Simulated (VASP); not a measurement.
Write the native input for VASP 6.6.1 that does the following.

```yaml
Task: single point
Functional: PBE
Potentials_or_basis: VASP PAW PBE potentials, release 64 (La, N)
Cutoff: 520 eV
k_mesh: 12 × 12 × 2
Occupations: gaussian, width 0.1 eV
Spin: no spin polarisation
Dipole_correction: no
Further_INCAR_settings: ALGO = Normal; EDIFF = 1e-06; NBANDS = 44
```

The structure of La6N lies in POSCAR:

```
La6N
1.0
    3.7078350234      0.0000000000      0.0000000000
   -1.8539175117      3.2110793233      0.0000000000
    0.0000000000      0.0000000000     19.0085138272
La N
6 1
Direct
    0.6666666667      0.3333333333      0.4183347576
    0.3333333333      0.6666666667      0.5816652424
    0.3333333333      0.6666666667      0.0744350330
    0.6666666667      0.3333333333      0.9255649670
    0.0000000000      0.0000000000      0.7374751241
    0.0000000000      0.0000000000      0.2625248759
    0.0000000000      0.0000000000      0.0000000000
```

The input as run:

INCAR

```
SYSTEM = La6N
ALGO     = Normal         ! electronic algorithm
EDIFF    = 1E-6           ! SCF threshold, eV
ENCUT    = 520            ! plane-wave cutoff, eV
GGA      = PE             ! functional
ISIF     = 2              ! what is computed and relaxed
ISMEAR   = 0              ! smearing method
LASPH    = .TRUE.         ! aspherical terms in the spheres
LCHARG   = .FALSE.        ! write CHGCAR
LREAL    = .FALSE.        ! projectors in reciprocal space
LWAVE    = .FALSE.        ! write WAVECAR
NBANDS   = 44             ! bands
NELM     = 80             ! most SCF steps
PREC     = Accurate       ! precision mode
SIGMA    = 0.1            ! smearing width, eV
```

KPOINTS

```
k-points
0
G
  12 12 2
  0 0 0
```

Potentials or basis: VASP PAW PBE potentials, release 64 (La, N).

Launch:

```sh
$ cat potpaw_PBE.64/La/POTCAR potpaw_PBE.64/N/POTCAR > POTCAR
$ mpirun -np 1 vasp_std > vasp.out
```

Results of the run:

| Property | Result |
| --- | --- |
| Pressure | 0.0 GPa |
| Largest force | 0.014 eV/Å |
| Band gap on the k mesh | zero (an odd number of electrons rules out a gap without spin polarisation) |

Caveat: spin-orbit coupling is left out, which moves the levels of the heavy elements.

It took 21 min on 1 thread of Intel Xeon 8259CL, with other jobs on the host, peak memory 0.53 GiB.
